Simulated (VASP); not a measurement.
Write the native input for VASP 6.6.1 that does the following.

```yaml
Task: relaxation of cell and atoms
Functional: PBE
Potentials_or_basis: VASP PAW PBE potentials, release 64 (Rh_pv)
Cutoff: 500 eV
k_mesh: 10 × 10 × 10
Occupations: gaussian, width 0.1 eV
Spin: no spin polarisation
Dipole_correction: no
Further_INCAR_settings: ALGO = Normal; EDIFF = 1e-07; IBRION = 2; EDIFFG = -0.05; NSW = 100; ISIF = 3
```

The structure of Rh lies in POSCAR:

```
Rh
1.0
   -1.5110298079      1.5110298079      1.5110298079
    1.5110298079     -1.5110298079      1.5110298079
    1.5110298079      1.5110298079     -1.5110298079
Rh
1
Direct
    0.0000000000      0.0000000000      0.0000000000
```

This isn't the form of Rh at room conditions, which is fcc.

One way to write it, as run:

INCAR

```
SYSTEM = Rh
PREC = Accurate ; ENCUT = 500
EDIFF = 1E-7 ; ISMEAR = 0
SIGMA = 0.1 ; LREAL = .False.
LASPH = .True. ; NELM = 120
ALGO = Normal ; ISIF = 3
LWAVE = .False. ; LCHARG = .False.
GGA = PE ; IBRION = 2
NSW = 100 ; EDIFFG = -0.05
GGA_COMPAT = .False. ; NELMIN = 4
```

KPOINTS

```
regular mesh
0
Gamma
  10 10 10
  0 0 0
```

Potentials or basis: VASP PAW PBE potentials, release 64 (Rh_pv).

Command:

```bash
$ cat potpaw_PBE.64/Rh_pv/POTCAR > POTCAR
$ mpirun -np 1 vasp_std > vasp.out
```

Results of the run:

```
Relaxed volume                        : 14.50 Å³/atom
Relaxed cell                          : a = 2.661 Å, b = 2.661 Å, c = 2.661 Å, α = 109.47°, β = 109.47°, γ = 109.47°
Space group after relaxing (to 0.1 Å) : Im-3m (No. 229)
Energy gained by relaxing             : 25.0 meV/atom
Ionic steps                           : 3
Pressure after relaxing               : -0.4 GPa
Band gap on the k mesh                : zero (an odd number of electrons rules out a gap without spin polarisation)
```

Run time: 12 s on 1 thread of Intel Xeon 8481C, with other jobs on the host, peak memory 0.13 GiB.
